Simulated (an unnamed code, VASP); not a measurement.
**NaCl: VASP beside the unnamed code**

```
Na Cl
1.0
     0.00000    2.80000    2.80000
     2.80000    0.00000    2.80000
     2.80000    2.80000    0.00000
Na Cl
1 1
Direct
  0.00000 0.00000 0.00000
  0.50000 0.50000 0.50000
```

Alike in both runs: task relaxation of cell and atoms; functional PBEsol; k mesh 8 × 8 × 8; occupations gaussian, width 0.02 eV; no spin polarisation.

```csv
,VASP,unnamed code
version,VASP 6.6.1,unnamed code
potentials or method,"VASP PAW PBE potentials, release 64 (Na_pv, Cl)","scalar-relativistic, plane waves, PAW"
plane-wave cutoff (eV),500,420
valence electrons in the cell,14,16
```

```csv
,VASP,unnamed code,unnamed code less VASP
"gap on the k mesh at the Fermi level, each at its own relaxed structure (eV)",5.01,5.01,+0.005
relaxed volume (Å³/atom),21.96,21.97,+0.005
relaxed length of the cell vector where the two differ most in proportion (Å),3.960,3.961,+0.0003
```

VASP's potentials were made for PBE, not for PBEsol, and the unnamed code warns of the same on its side. VASP's potentials hold 14 valence electrons a cell and the unnamed code's 16, so a difference there can come from the potentials and not from the codes.

Run times:

|  | VASP | unnamed code |
| --- | --- | --- |
| wall time | not given | 0.73 s |
| run on | 1 core | 4 threads |
| processor | Intel Xeon (Emerald Rapids) | Intel Xeon 6975P-C (Granite Rapids) |
| launch command | `mpirun -np 1 vasp_std > vasp.out` | `dft run input.yaml --threads 4 --pin off --max-ram 12288MiB --backend cpu --events-out ev --progress --plain --runs-dir out` |

Each time is that of a single run on a shared host, so it is rough. The unnamed code's time covers its whole relaxation, of 3 steps. The unnamed code was a development build. These times show the scale of the cost.
